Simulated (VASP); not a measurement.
# Mg5SiN2 (P1) in VASP: relaxation of cell and atoms with PBE

Aim: the relaxation of cell and atoms of Mg5SiN2 with PBE.

Program: VASP 6.6.1. These are calculated values, not measurements. Logs are shortened: lines on timing, memory, paths and dates and some standing lists are left out, and cuts for length are marked.

## 1. The cell of the first run

The typed cell holds 16 atoms: a = 3.724 Å, b = 5.464 Å, c = 12.428 Å, α = 89.98°, β = 89.98°, γ = 82.44°.

## 2. Relaxation of cell and atoms, PBE

Input file INCAR:

```
SYSTEM = Mg5SiN2
PREC = Accurate
ENCUT = 600
EDIFF = 1E-7
ISMEAR = 0
SIGMA = 0.1
LREAL = .FALSE.
LASPH = .TRUE.
NELM = 120
ALGO = Normal
ISIF = 3
LWAVE = .FALSE.
LCHARG = .FALSE.
GGA = PE
IBRION = 2
NSW = 90
EDIFFG = -0.04
GGA_COMPAT = .FALSE.
NELMIN = 4
```

Input file KPOINTS:

```
Automatic mesh
0
G
  6 4 2
  0 0 0
```

Input file POSCAR:

```
Mg5SiN2
1.0
    3.7215811192     -0.1232245855     -0.0322973426
    0.8972995050      5.3892446361     -0.0322299137
    0.1134887557      0.0601622089     12.4276570074
Mg Si N
10 2 4
Direct
    0.1345083178      0.0865051077      0.4041093882
    0.1336384326      0.0866633773      0.0953851952
    0.7024675312      0.5547363703      0.4237217963
    0.7068577344      0.5649052739      0.0790156034
    0.8662967175      0.9134017613      0.9041310089
    0.8660049454      0.9135181268      0.5954558939
    0.2977696934      0.4451784068      0.9237769514
    0.2929929042      0.4352903429      0.5788870095
    0.1651815209      0.6597297298      0.2558528847
    0.8349485592      0.3407177758      0.7558318690
    0.6457710007      0.2343355873      0.2486655499
    0.3535193460      0.7650595668      0.7486864267
    0.1671202479      0.7197205845      0.4463816597
    0.1726694962      0.7257127950      0.0469166629
    0.8329802679      0.2802781055      0.9462920765
    0.8272732844      0.2742470885      0.5468900240
```

Potentials or basis: VASP PAW PBE potentials, release 64 (Mg, Si, N).

Command:

```sh
cat potpaw_PBE.64/Mg/POTCAR potpaw_PBE.64/Si/POTCAR potpaw_PBE.64/N/POTCAR > POTCAR
mpirun -np 1 vasp_std > vasp.out
```

OUTCAR:

```text
SYSTEM = Mg5SiN2
   PREC = Accurate
   ENCUT = 600
   EDIFF = 1E-7
   ISMEAR = 0
   LREAL = .FALSE.
   LASPH = .TRUE.
   NELM = 120
   ISIF = 3
   GGA = PE
   IBRION = 2
   NSW = 90
   EDIFFG = -0.04
   NELMIN = 4

 ion  position               nearest neighbor table
   1  0.135  0.087  0.404-  13 2.06  16 2.28  11 2.70   6 2.79   3 2.85  11 2.90   9 2.96   8 3.00
                             3 3.37   3 3.51   3 3.54   6 3.65   9 3.65
   2  0.134  0.087  0.095-  14 2.05  15 2.34  11 2.68   5 2.79   4 2.88  11 2.89   7 3.01   9 3.06
                             4 3.34   4 3.45   4 3.59   5 3.65
   3  0.702  0.555  0.424-  13 2.07  13 2.10  16 2.17   8 2.59   9 2.81  11 2.82   1 2.85   9 2.90
                             8 2.93   6 3.01   1 3.37   1 3.51   1 3.54
   4  0.707  0.565  0.079-  14 2.08  14 2.10  15 2.27   7 2.60  11 2.80   9 2.87   2 2.88   7 2.93
                             9 2.98   5 3.00   2 3.34   2 3.45   2 3.59
   5  0.866  0.913  0.904-  15 2.06  14 2.28  12 2.70   2 2.79   7 2.85  12 2.91  10 2.96   4 3.00
                             7 3.37   7 3.51   7 3.54  10 3.65   2 3.65
   6  0.866  0.914  0.595-  16 2.05  13 2.34  12 2.68   1 2.79   8 2.88  12 2.89   3 3.01  10 3.06
                             8 3.33   8 3.45   8 3.59   1 3.65
   7  0.298  0.445  0.924-  15 2.07  15 2.10  14 2.17   4 2.60  10 2.81  12 2.82   5 2.85  10 2.90
                             4 2.93   2 3.01   5 3.37   5 3.51   5 3.54
   8  0.293  0.435  0.579-  16 2.08  16 2.10  13 2.27   3 2.59  12 2.80  10 2.87   6 2.88   3 2.93
                            10 2.98   1 3.00   6 3.33   6 3.45   6 3.59
   9  0.165  0.660  0.256-  13 2.39  14 2.62  11 2.74   3 2.81   4 2.87   3 2.90   1 2.96   4 2.98
                             2 3.06  11 3.21   1 3.65
  10  0.835  0.341  0.756-  15 2.39  16 2.62  12 2.74   7 2.81   8 2.87   7 2.90   5 2.96   8 2.98
                             6 3.06  12 3.21   5 3.65
  11  0.646  0.234  0.249-   2 2.68   1 2.70   9 2.74   4 2.80   3 2.82   2 2.89   1 2.90   9 3.21

  12  0.354  0.765  0.749-   6 2.68   5 2.70  10 2.74   8 2.80   7 2.82   6 2.89   5 2.91  10 3.21

  13  0.167  0.720  0.446-   1 2.06   3 2.07   3 2.10   8 2.27   6 2.34   9 2.39
  14  0.173  0.726  0.047-   2 2.05   4 2.08   4 2.10   7 2.17   5 2.28   9 2.62
  15  0.833  0.280  0.946-   5 2.06   7 2.07   7 2.10   4 2.27   2 2.34  10 2.39
  16  0.827  0.274  0.547-   6 2.05   8 2.08   8 2.10   3 2.17   1 2.28  10 2.62

  LATTYP: Found a triclinic cell.
 ALAT       =     5.4635284310
 B/A-ratio  =     0.6815669957
 C/A-ratio  =     2.2747791937
 COS(alpha) =     0.0002930818
 COS(beta)  =     0.0003758324
 COS(gamma) =     0.1315479581

  Lattice vectors:
[... 232 lines left out ...]
      0.62407      0.47393      5.01500        -0.007412     -0.015111      0.018482
      0.58593      0.45632      1.17831        -0.003748     -0.013326     -0.017391
      3.16014      2.92854      5.22530         0.003889      0.046238      0.002776
      3.14649      2.96206      0.94094         0.013492      0.009842     -0.020313
      4.14620      4.87019     11.17881         0.000274      0.018682      0.018359
      4.11018      4.85228      7.34271         0.002457      0.002901     -0.019612
[... 8 lines left out ...]
      3.45889      1.46477     11.72426        -0.032812      0.003757      0.012821
      3.38691      1.40895      6.76100        -0.014142     -0.005635      0.030910
 -----------------------------------------------------------------------------------
    total drift:                                0.000001      0.000006     -0.000235

  FREE ENERGIE OF THE ION-ELECTRON SYSTEM (eV)
  ---------------------------------------------------
  free  energy   TOTEN  =       -64.3618698686 eV

  energy  without entropy=      -64.3518739290  energy(sigma->0) =      -64.35687190

--------------------------------------- Ionic step        2  -------------------------------------------

 number of electron      47.9999999 magnetization

 Free energy of the ion-electron system (eV)
  ---------------------------------------------------
  ext. energy  EPLUGINS =         0.00000000
  ---------------------------------------------------
  free energy    TOTEN  =       -64.36425321 eV

  energy without entropy =      -64.35404750  energy(sigma->0) =      -64.35915036

 E-fermi :   4.5430     XC(G=0):  -9.4911

 val. band max:        4.4747139245   @ k =   0.3333  -0.0000   0.0000
 cond. band min:       4.5669979279   @ k =   0.5000   0.0000   0.5000
 fundamental gap:      0.0922840034
 Fermi energy:         4.5430094042

 k-point     1 :       0.0000    0.0000    0.0000
  band No.  band energies     occupation
      1      -9.9593      2.00000
      2      -9.9187      2.00000
      3      -9.1273      2.00000
      4      -9.0937      2.00000
      5      -4.3679      2.00000
      6      -4.0885      2.00000
[... 853 lines left out ...]
     32       7.7354      0.00000
     33       8.4577      0.00000

 [... further k-points ...]

------------------------ aborting loop because EDIFF is reached ----------------------------------------

  FORCE on cell =-STRESS in cart. coord.  units (eV):
  Direction    XX          YY          ZZ          XY          YZ          ZX
  --------------------------------------------------------------------------------------
  -------------------------------------------------------------------------------------
  Total        0.2795913      0.0309080     -0.1585936     -0.1021592     -0.0068558     -0.0120974
  in kB        1.7948371      0.1984138     -1.0180923     -0.6558112     -0.0440111     -0.0776592
  external PRESSURE =       0.3250529 kB  Pullay stress =       0.0000000 kB

 VOLUME and BASIS-vectors are now :
 -----------------------------------------------------------------------------
  energy-cutoff  :      600.00
  volume of cell :      249.58
      direct lattice vectors                 reciprocal lattice vectors
     3.721502356 -0.124970969 -0.032653773     0.267196849 -0.044445596 -0.002201485
     0.894395917  5.378523213 -0.032660406     0.006200460  0.184887877 -0.000936796
     0.111977452  0.059065180 12.398377032     0.000720053  0.000369984  0.080647452

 POSITION                                       TOTAL-FORCE (eV/Angst)
 -----------------------------------------------------------------------------------
      0.62284      0.47160      5.00397         0.001934      0.017766     -0.006110
      0.58535      0.45441      1.17459         0.006611      0.025649      0.012511
      3.15802      2.92313      5.21254         0.006084      0.032414     -0.014204
      3.14532      2.95516      0.93716         0.006734      0.006833     -0.002612
      4.14212      4.85879     11.15252        -0.009242     -0.017294     -0.008872
      4.10668      4.84046      7.32363        -0.006555     -0.028043      0.007747
[... 8 lines left out ...]
      3.45500      1.45946     11.69675        -0.022920      0.016942      0.015052
      3.38454      1.40369      6.74607        -0.018161      0.016109      0.030553
 -----------------------------------------------------------------------------------
    total drift:                                0.000011     -0.000001     -0.000287

  FREE ENERGIE OF THE ION-ELECTRON SYSTEM (eV)
  ---------------------------------------------------
  free  energy   TOTEN  =       -64.3642532130 eV

  energy  without entropy=      -64.3540474993  energy(sigma->0) =      -64.35915036

 reached required accuracy - stopping structural energy minimisation
```

CONTCAR:

```text
Mg5SiN2
   1.00000000000000
     3.7215023558042053   -0.1249709689913635   -0.0326537725432902
     0.8943959165338535    5.3785232125185285   -0.0326604056287469
     0.1119774521589501    0.0590651800440317   12.3983770321811431
  Mg              Si              N
    10     2     4
Direct
     0.1344432255903093    0.0863675565003249    0.4041806088040424
     0.1336205961240375    0.0865444336227801    0.0953173294755244
     0.7024181005806872    0.5551490126340486    0.4237335154787560
     0.7070127032789780    0.5649977959429442    0.0789373943691534
     0.8662581673081687    0.9135673140637711    0.9042026045797285
     0.8660324994334893    0.9135455772823161    0.5953799069197206
[... 8 lines left out ...]
     0.8325478510912394    0.2803013091126421    0.9463407808036709
     0.8270997635672072    0.2741913479946150    0.5470094188915441

  0.00000000E+00  0.00000000E+00  0.00000000E+00
  0.00000000E+00  0.00000000E+00  0.00000000E+00
  0.00000000E+00  0.00000000E+00  0.00000000E+00
  0.00000000E+00  0.00000000E+00  0.00000000E+00
  0.00000000E+00  0.00000000E+00  0.00000000E+00
  0.00000000E+00  0.00000000E+00  0.00000000E+00
[... 8 lines left out ...]
  0.00000000E+00  0.00000000E+00  0.00000000E+00
  0.00000000E+00  0.00000000E+00  0.00000000E+00
```

It took 6.4 min on 1 thread of Oxide Virtual Turin-like, shared host; peak memory 0.5 GiB.

Results:

* Free energy: -64.3643 eV
* Relaxed volume: 15.60 Å³/atom
* Relaxed cell: a = 3.724 Å, b = 5.452 Å, c = 12.399 Å, α = 89.99°, β = 89.99°, γ = 82.48°
* Space group after relaxing (to 0.1 Å): P2_1 (No. 4)
* Energy gained by relaxing: 0.1 meV/atom
* Ionic steps: 2
* Pressure after relaxing: 0.0 GPa
* Largest force after relaxing: 0.039 eV/Å
* Band gap on the k mesh: zero (bands 24 and 25 overlap by 1.47 eV)

Forces on the atoms (eV/Å):
```
Mg   0.002  0.018 -0.006
Mg   0.007  0.026  0.013
Mg   0.006  0.032 -0.014
Mg   0.007  0.007 -0.003
Mg  -0.009 -0.017 -0.009
Mg  -0.007 -0.028  0.008
Mg  -0.008 -0.031 -0.012
Mg  -0.004 -0.009 -0.002
Mg  -0.007 -0.004 -0.031
Mg   0.009  0.003 -0.029
Si  -0.017 -0.007  0.001
Si   0.020  0.010  0.000
N    0.025 -0.017  0.011
N    0.018 -0.016  0.029
N   -0.023  0.017  0.015
N   -0.018  0.016  0.031
```

The path:
```
step  energy change (eV)  largest force (eV/Å)  pressure (GPa)  volume (Å³)
   1              0.0000                0.0465           -0.30       250.66
   2             -0.0024                0.0390            0.03       249.58
```

Final structure:
```xyz
16
Lattice="3.7215 -0.1250 -0.0327 0.8944 5.3785 -0.0327 0.1120 0.0591 12.3984" Properties=species:S:1:pos:R:3 pbc="T T T"
Mg    0.6228    0.4716    5.0040
Mg    0.5853    0.4544    1.1746
Mg    3.1580    2.9231    5.2125
Mg    3.1453    2.9552    0.9372
Mg    4.1421    4.8588   11.1525
Mg    4.1067    4.8405    7.3236
Mg    1.6095    2.4097   11.4293
Mg    1.5437    2.3382    7.1526
Mg    1.2328    3.5426    3.1441
Mg    3.4974    1.7731    9.3318
Si    2.6399    1.1947    3.0543
Si    2.0847    4.1148    9.2456
N     1.3174    3.8762    5.5058
N     1.2977    3.8850    0.5538
N     3.4550    1.4595   11.6967
N     3.3845    1.4037    6.7461
```

The gap in the log of VASP goes by the Fermi energy; the results here count the filled bands.